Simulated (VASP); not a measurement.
A run of VASP 6.6.1 is set up as follows.

Contents of INCAR:

```
PREC = Accurate ; ENCUT = 600
EDIFF = 1E-6 ; ISMEAR = 0
SIGMA = 0.01 ; LREAL = F
LASPH = T ; NELM = 120
ALGO = Normal ; ISIF = 2
LWAVE = F ; LCHARG = T
LELF = T ; LVHAR = T
NBANDS = 16 ; GGA_COMPAT = F
```

File KPOINTS:

```
regular mesh
0
Gamma
  8 8 5
```

POSCAR

```
AlN
1.0
    2.9609440230      0.0000000000      0.0000000000
   -1.4804720115      2.5642527431      0.0000000000
    0.0000000000      0.0000000000      4.6518256192
Al N
2 2
Direct
    0.3333333333      0.6666666667     -0.0038385011
    0.6666666667      0.3333333333      0.4961614989
    0.3333333333      0.6666666667      0.3838385011
    0.6666666667      0.3333333333      0.8838385011
```

Potentials or basis: VASP PAW LDA potentials, release 64 (Al, N).

Launch:

```bash
$ cat potpaw_LDA.64/Al/POTCAR potpaw_LDA.64/N/POTCAR > POTCAR
$ mpirun -np 1 vasp_std > vasp.out
```

Problem. Estimate the band gap on the k mesh.

Solution. 5.08 eV (least direct gap 5.63 eV).

Problem. Predict the largest force.

Solution. 0.004 eV/Å.

Problem. Predict the pressure.

Solution. 41.3 GPa.

Forces in eV/Å, atoms in the order of the input:
```
Al   0.000  0.000 -0.004
Al   0.000  0.000 -0.004
N    0.000  0.000  0.004
N    0.000  0.000  0.004
```

Caveat: the cell stands under pressure. A k mesh can miss the band edges.

The LDA single point behind this (4 atoms in its input) needed 11 s (wall time) on one MPI rank of Intel Xeon 8481C. The host was shared, so the time is rough.
